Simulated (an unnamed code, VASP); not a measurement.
SiGe3 in VASP and in the unnamed code

File POSCAR:

```
SiGe3
1.0
   -1.2702077000      2.2000642700      0.0000000000
   -3.8106231000     -2.2000642700      0.0000000000
    2.5404154000      0.0000000000      4.3157957200
Ge Si
3 1
Direct
    0.6250000100      0.9583333400      0.2500000000
    0.1250000100      0.4583333400      0.2500000000
    0.8750000000      0.5416666600      0.7500000000
    0.3750000000      0.0416666600      0.7500000000
```

The input INCAR.step1:

```
ALGO = Normal ; EDIFF = 1E-5
ENCUT = 550 ; GGA = PE
GGA_COMPAT = F ; ISMEAR = 0
LASPH = T ; LCHARG = F
LREAL = F ; LWAVE = T
NBANDS = 31 ; NELM = 120
PREC = Accurate ; SIGMA = 0.1
```

INCAR.step2

```
ALGO = Normal ; EDIFF = 1E-6
ENCUT = 550 ; GGA_COMPAT = F
ISIF = 2 ; ISMEAR = 0
ISTART = 1 ; LASPH = T
LCHARG = F ; LMIXTAU = T
LREAL = F ; LWAVE = F
METAGGA = R2SCAN ; NBANDS = 31
NELM = 120 ; PREC = Accurate
SIGMA = 0.1
```

The input KPOINTS:

```
k-points
0
Gamma
  8 8 8
```

Input for the unnamed code:

```yaml
crystal:
  lattice:
    - [-1.2702077, 2.20006427, 0.0]
    - [-3.8106231, -2.20006427, 0.0]
    - [2.5404154, 0.0, 4.31579572]
  atoms:
    - { symbol: Ge, position: [0.62500001, 0.95833334, 0.25] }
    - { symbol: Ge, position: [0.12500001, 0.45833334, 0.25] }
    - { symbol: Ge, position: [0.875, 0.54166666, 0.75] }
    - { symbol: Si, position: [0.375, 0.04166666, 0.75] }
basis:
  ecutwfc: 500
kpoints:
  mp_grid: { grid: [8, 8, 8] }
hamiltonian:
  xc: r2scan
  pseudopotentials: { kind: paw }
scf:
  occupations: { method: gaussian, width: 0.1 }
output:
  forces: true
  stress: true
  eigenvalues: true
```

Alike in both runs: task single point; functional r2SCAN; k mesh 8 × 8 × 8; occupations gaussian, width 0.1 eV; no spin polarisation.

```csv
,VASP,unnamed code
version,VASP 6.6.1,unnamed code
potentials or method,"VASP PAW PBE potentials, release 64 (Ge_d, Si)","scalar-relativistic, plane waves, PAW"
plane-wave cutoff (eV),550,500
valence electrons in the cell,46,46
```

VASP gave:

* gap on the k mesh at the Fermi level (eV): none
* rms of the force components (eV/Å): 0.166

Q: Which values does the unnamed code return?

A: gap on the k mesh at the Fermi level (eV): none; rms of the force components (eV/Å): 0.167.

VASP's potentials were made for PBE, not for r2SCAN. Atom by atom the forces differ by 0.001 eV/Å (rms over components). A gap of «none» marks a metal or a gap that the smearing closes. The functional is the same, so the differences come from potentials, cutoffs and numerics.

Cost of the runs:

|  | VASP | unnamed code |
| --- | --- | --- |
| wall time | not given | 4.5 s |
| run on | 1 core | 4 threads |
| processor | virtual AMD Turin | Intel Xeon Platinum 8488C (Sapphire Rapids) |
| launch command | `mpirun -np 1 vasp_std > vasp.out` | `dft run input.yaml --threads 4 --pin off --max-ram 6144MiB --backend cpu --events-out ev --progress --plain --runs-dir out` |

Each time is that of a single run on a shared host, so it is rough. A run may also have computed things that aren't shown. The unnamed code was a development build.
